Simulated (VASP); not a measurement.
# Al2InN3 (Imm2) in VASP: settings compared, part 2 of 2

VASP 6.6.1.

**3. Single point, PBE**

This run uses another cell than the first one, of 11.91 Å³/atom.

The input, INCAR:

```
SYSTEM = Al2InN3
ALGO = Normal
EDIFF = 1E-6
ENCUT = 520
GGA = PE
ISIF = 2
ISMEAR = 0
LASPH = .TRUE.
LCHARG = .TRUE.
LELF = .TRUE.
LREAL = .FALSE.
LVHAR = .TRUE.
LWAVE = .FALSE.
NBANDS = 26
NELM = 60
PREC = Accurate
SIGMA = 0.01
```

The input, KPOINTS:

```
k-points
0
G
  10 10 10
  0 0 0
```

The input, POSCAR:

```
Al2InN3
1.0
   -1.6057789092      4.8576597962      2.2896240931
    1.6057789092     -4.8576597962      2.2896240931
    1.6057789092      4.8576597962     -2.2896240931
Al N In
2 3 1
Direct
    0.6716143814      1.0012197469      0.6703946345
    0.3308251124      0.0012197469      0.3296053655
    0.4573393943      0.2741785399      0.1831608544
    0.0910176855      0.2741785399      0.8168391456
    0.6960563204      0.1960563204      0.5000000000
    0.0031471060      0.0031471060      0.0000000000
```

Potentials or basis: VASP PAW PBE potentials, release 64 (Al, N, In_d).

Launch:

```console
$ cat potpaw_PBE.64/Al/POTCAR potpaw_PBE.64/N/POTCAR potpaw_PBE.64/In_d/POTCAR > POTCAR
$ mpirun -np 1 vasp_std > vasp.out
```

OUTCAR:

```text
SYSTEM = Al2InN3
   EDIFF = 1E-6
   ENCUT = 520
   GGA = PE
   ISIF = 2
   ISMEAR = 0
   LASPH = .TRUE.
   LREAL = .FALSE.
   NELM = 60
   PREC = Accurate

 ion  position               nearest neighbor table
   1  0.672  0.001  0.670-   5 1.88   4 1.89   3 1.92   3 1.92   2 3.20   2 3.20   2 3.20   2 3.20
                             6 3.20   6 3.24   6 3.24   6 3.26   6 3.26   2 3.31
   2  0.331  0.001  0.330-   5 1.88   3 1.89   4 1.92   4 1.92   1 3.20   1 3.20   1 3.20   1 3.20
                             6 3.20   6 3.24   6 3.24   6 3.26   6 3.26   1 3.31
   3  0.457  0.274  0.183-   2 1.89   1 1.92   1 1.92   6 2.17
   4  0.091  0.274  0.817-   1 1.89   2 1.92   2 1.92   6 2.17
[... 909 lines left out ...]
  Total        1.9056124      1.9175415      1.9123006      0.0000000      0.0000000      0.0000000
  in kB       42.7374035     43.0049377     42.8874006      0.0000000      0.0000000      0.0000000
  external PRESSURE =      42.8765806 kB  Pullay stress =       0.0000000 kB

 VOLUME and BASIS-vectors are now :
 -----------------------------------------------------------------------------
  energy-cutoff  :      520.00
  volume of cell :       71.44
      direct lattice vectors                 reciprocal lattice vectors
    -1.605778909  4.857659796  2.289624093     0.000000000  0.102930222  0.218376458
     1.605778909 -4.857659796  2.289624093     0.311375369  0.000000000  0.218376458
     1.605778909  4.857659796 -2.289624093     0.311375369  0.102930222  0.000000000

 POSITION                                       TOTAL-FORCE (eV/Angst)
 -----------------------------------------------------------------------------------
      0.00000      6.51310      0.00559        -0.000000      0.006250     -0.025700
      0.00000      3.20222      0.00559         0.000000     -0.006250     -0.025700
     -0.00000      1.77947      1.25553         0.000000      0.039659      0.050493
      1.60578      3.07819     -1.03409         0.000000     -0.039659      0.050493
      0.00000      4.85766      0.89779        -0.000000     -0.000000     -0.093285
      0.00000      0.00000      0.01441        -0.000000      0.000000      0.043699
 -----------------------------------------------------------------------------------
    total drift:                               -0.000001     -0.000000      0.000255

  FREE ENERGIE OF THE ION-ELECTRON SYSTEM (eV)
  ---------------------------------------------------
  free  energy   TOTEN  =       -40.1740301470 eV

  energy  without entropy=      -40.1740301470  energy(sigma->0) =      -40.17403015
```

OSZICAR:

```text
N       E                     dE             d eps       ncg     rms          rms(c)
DAV:   1     0.280820581057E+03    0.28082E+03   -0.15497E+04  8978   0.146E+03
DAV:   2    -0.110140006249E+02   -0.29183E+03   -0.26667E+03  9814   0.379E+02
DAV:   3    -0.461855208144E+02   -0.35172E+02   -0.34379E+02 10698   0.128E+02
DAV:   4    -0.476356975254E+02   -0.14502E+01   -0.14425E+01 11788   0.273E+01
DAV:   5    -0.476867980561E+02   -0.51101E-01   -0.51060E-01 12972   0.516E+00    0.162E+01
DAV:   6    -0.400937016937E+02    0.75931E+01   -0.21700E+01 14388   0.553E+01    0.106E+01
DAV:   7    -0.402288831763E+02   -0.13518E+00   -0.22658E+00 10304   0.971E+00    0.369E+00
DAV:   8    -0.401864055848E+02    0.42478E-01   -0.90720E-02 13398   0.279E+00    0.216E+00
DAV:   9    -0.401732466604E+02    0.13159E-01   -0.31142E-02 14260   0.273E+00    0.263E-01
DAV:  10    -0.401737138859E+02   -0.46723E-03   -0.51808E-03 11132   0.580E-01    0.275E-01
DAV:  11    -0.401739602973E+02   -0.24641E-03   -0.60279E-04 13600   0.251E-01    0.134E-01
DAV:  12    -0.401740266793E+02   -0.66382E-04   -0.12794E-04 11020   0.967E-02    0.340E-02
DAV:  13    -0.401740296400E+02   -0.29607E-05   -0.13445E-05 11624   0.352E-02    0.129E-02
DAV:  14    -0.401740301470E+02   -0.50705E-06   -0.32361E-06  9886   0.120E-02
   1 F= -.40174030E+02 E0= -.40174030E+02  d E =-.995841E-22
```

stdout:

```text
POSCAR found type information on POSCAR AlN In
 POSCAR found :  3 types and       6 ions
 scaLAPACK will be used
 LDA part: xc-table for (Slater+PW92), standard interpolation
 POSCAR, INCAR and KPOINTS ok, starting setup
 FFT: planning ... GRIDC
 FFT: planning ... GRID_SOFT
 FFT: planning ... GRID
 WAVECAR not read
 entering main loop
```

It took 4.6 min on 1 thread of Intel Xeon 6975P-C (Granite Rapids), shared host; peak memory 0.46 GiB.

What came out:

| Property | Result |
| --- | --- |
| Free energy | -40.1740 eV |
| Pressure | 4.3 GPa |
| Largest force | 0.093 eV/Å |
| Band gap on the k mesh | 1.76 eV (least direct gap 1.82 eV) |

Forces in eV/Å, atoms in the order of the input:
```
Al   0.000  0.006 -0.026
Al   0.000 -0.006 -0.026
N    0.000  0.040  0.050
N    0.000 -0.040  0.050
N    0.000  0.000 -0.093
In   0.000  0.000  0.044
```

Caveat: the cell stands under pressure; spin-orbit coupling is left out, which moves the levels of the heavy elements. A k mesh can miss the band edges.

**4. Single point, r2SCAN**

This run uses another cell than the first one, of 11.91 Å³/atom.

POSCAR is that of step 3.

The input, INCAR.step1:

```
  ALGO = Normal
  EDIFF = 1E-4
  ENCUT = 520
  GGA = PE
  ISMEAR = 0
  LASPH = True
  LCHARG = False
  LREAL = False
  LWAVE = True
  NBANDS = 26
  NELM = 80
  PREC = Accurate
  SIGMA = 0.01
```

The input, INCAR.step2:

```
  ALGO = Normal
  EDIFF = 1E-6
  ENCUT = 520
  ISIF = 2
  ISMEAR = 0
  ISTART = 1
  LASPH = True
  LCHARG = False
  LMIXTAU = True
  LREAL = False
  LWAVE = False
  METAGGA = R2SCAN
  NBANDS = 26
  NELM = 80
  PREC = Accurate
  SIGMA = 0.01
```

The input, KPOINTS:

```
k-points
0
Gamma
  10 10 10
```

Launch:

```console
$ cat potpaw_PBE.64/Al/POTCAR potpaw_PBE.64/N/POTCAR potpaw_PBE.64/In_d/POTCAR > POTCAR
$ cp INCAR.step1 INCAR
$ mpirun -np 1 vasp_std > vasp.out
$ cp INCAR.step2 INCAR
$ mpirun -np 1 vasp_std > vasp.out
```

It took 17 min on 1 thread of Intel Xeon 6975P-C (Granite Rapids), shared host; peak memory 0.48 GiB.

Results (log left out):

| Item | Value |
| --- | --- |
| Free energy | -70.1017 eV |
| Pressure | 0.0 GPa |
| Largest force | 0.060 eV/Å |
| Band gap on the k mesh | 2.21 eV (least direct gap 2.28 eV) |

Forces on the atoms (eV/Å):
```
Al   0.000 -0.003  0.004
Al   0.000  0.003  0.004
N    0.000  0.031  0.023
N    0.000 -0.031  0.023
N    0.000  0.000 -0.060
In   0.000  0.000  0.006
```

Levels at points of the mesh, in eV from the valence-band top:
```tsv
k point	band 14	band 15	band 16	band 17	band 18	band 19	band 20	band 21
(0.00, 0.00, 0.00)	-1.41	-0.53	-0.41	-0.07	2.21	5.67	6.75	8.85
(0.50, 0.00, 0.00)	-1.53	-1.46	-0.69	-0.25	4.53	5.74	6.76	8.20
(0.00, 0.50, 0.00)	-2.23	-2.08	-0.87	-0.87	5.22	6.43	6.44	7.89
(0.50, 0.50, 0.00)	-2.37	-2.36	-1.54	-1.52	3.33	5.78	5.80	7.43
(0.50, 0.50, 0.50)	-1.99	-1.25	-0.95	0.00	3.47	4.96	5.68	8.50
```

Caveat: the PAW data sets were made with another functional, which shifts forces and pressure a little; spin-orbit coupling is left out, which moves the levels of the heavy elements.

**5. Overview**

```tsv
level	cell	k mesh	gap on the mesh (eV)	pressure (GPa)	largest force (eV/Å)
r2SCAN	a = 5.715 Å, angles 146.7, 59.9, 131.8°, 6 atoms	8 × 8 × 8	1.90	-9.7	0.13
PBE	a = 5.605 Å, angles 146.7, 59.9, 131.8°, 6 atoms	10 × 10 × 10	1.76	4.3	0.09
r2SCAN	a = 5.605 Å, angles 146.7, 59.9, 131.8°, 6 atoms	10 × 10 × 10	2.21	0.0	0.06
```

Alike in all rows: task single point; potentials or basis VASP PAW PBE potentials, release 64 (Al, N, In_d); no spin polarisation; cutoff (eV) 520; smearing gaussian 0.01 eV.

Caveats: spin-orbit coupling is left out, which moves the levels of the heavy elements; the PAW data sets were made with another functional, which shifts forces and pressure a little (at least some runs); the cell stands under tension (at least some runs); the cell stands under pressure (at least some runs).

Total energies depend on the potentials used, so only differences within one code and one set of settings carry meaning.
